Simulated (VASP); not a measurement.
A run of VASP 6.6.1:

Contents of POSCAR:

```
BaTiO3
1.0
    3.9939696187      0.0000000000      0.0000000000
    0.0000000000      3.9939696187      0.0000000000
    0.0000000000      0.0000000000      3.9941038410
Ba Ti O
1 1 3
Direct
    0.0000000000      0.0000000000      0.0000000000
    0.5433666495      0.5433666495      0.5433651922
    0.5000000000      0.5000000000      0.0000000000
    0.5000000000      0.0000000000      0.5000000000
    0.0000000000      0.5000000000      0.5000000000
```

The input INCAR.step1:

```
SYSTEM = BaTiO3
PREC = Accurate
ENCUT = 520
ISMEAR = 0
SIGMA = 0.05
LREAL = .False.
LASPH = .True.
NELM = 60
NBANDS = 28
GGA = PE
ALGO = Normal
EDIFF = 1E-4
LWAVE = .True.
LCHARG = .False.
```

INCAR.step2

```
SYSTEM = BaTiO3
PREC = Accurate
ENCUT = 520
EDIFF = 1E-6
ISMEAR = 0
SIGMA = 0.05
LREAL = .False.
LASPH = .True.
NELM = 60
ALGO = Normal
ISIF = 2
LWAVE = .False.
LCHARG = .False.
METAGGA = R2SCAN
LMIXTAU = .True.
NBANDS = 28
ISTART = 1
```

The input KPOINTS:

```
regular mesh
0
Gamma
  8 8 8
  0 0 0
```

Potentials or basis: VASP PAW PBE potentials, release 64 (Ba_sv, Ti_sv, O).

The run is started by

```console
$ cat potpaw_PBE.64/Ba_sv/POTCAR potpaw_PBE.64/Ti_sv/POTCAR potpaw_PBE.64/O/POTCAR > POTCAR
$ cp INCAR.step1 INCAR
$ mpirun -np 1 vasp_std > vasp.out
$ cp INCAR.step2 INCAR
$ mpirun -np 1 vasp_std > vasp.out
```

Hardware: 1 thread of Intel(R) Xeon(R) 6975P-C (Granite Rapids), with other jobs on the host.

Task: How long does it take, and how much memory?

Result: Run time: 6.9 min on 1 thread of Intel(R) Xeon(R) 6975P-C (Granite Rapids), with other jobs on the host, peak memory 0.37 GiB. Counts: k points 150.
